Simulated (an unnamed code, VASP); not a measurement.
CaSe in VASP and in the unnamed code

```
Ca Se
1.0
     5.00560    0.00000    0.00000
    -2.50280    4.33497    0.00000
     0.00000    0.00000    6.02263
Ca Se
2 2
Direct
  0.33333 0.66667 0.93750
  0.66667 0.33333 0.43750
  0.33333 0.66667 0.43750
  0.66667 0.33333 0.93750
```

Change from the starting cell: uniaxial_z strain +2.5%.

Alike in both runs: task single point; functional PBE; k mesh 6 × 6 × 4; occupations fermi-dirac, width 0.02 eV; no spin polarisation.

```csv
,VASP,unnamed code
version,VASP 6.6.1,unnamed code
potentials or method,"VASP PAW PBE potentials, release 64 (Ca_sv, Se)","plane waves, PAW"
plane-wave cutoff (eV),520,420
valence electrons in the cell,32,52
```

|  | VASP | unnamed code | unnamed code less VASP |
| --- | --- | --- | --- |
| gap on the k mesh at the Fermi level (eV) | 2.48 | 2.49 | +0.007 |
| pressure (GPa) | -0.4 | -0.5 | -0.12 |
| traceless stress, the component that is largest in VASP (GPa) | -1.18 | -1.18 | +0.001 |

VASP's potentials hold 32 valence electrons a cell and the unnamed code's 52, so a difference there can come from the potentials and not from the codes.

Time and hardware:

- unnamed code: 8 s of wall time on 2 threads (processor not recorded), started by `dft run input.yaml --threads 2 --pin off --max-ram 2211MiB --backend cpu --events-out ev --progress --plain --runs-dir out`.

Each time is that of a single run on a shared host, so it is rough. A run may also have computed things that aren't shown. The unnamed code was a development build. These times show the scale of the cost.
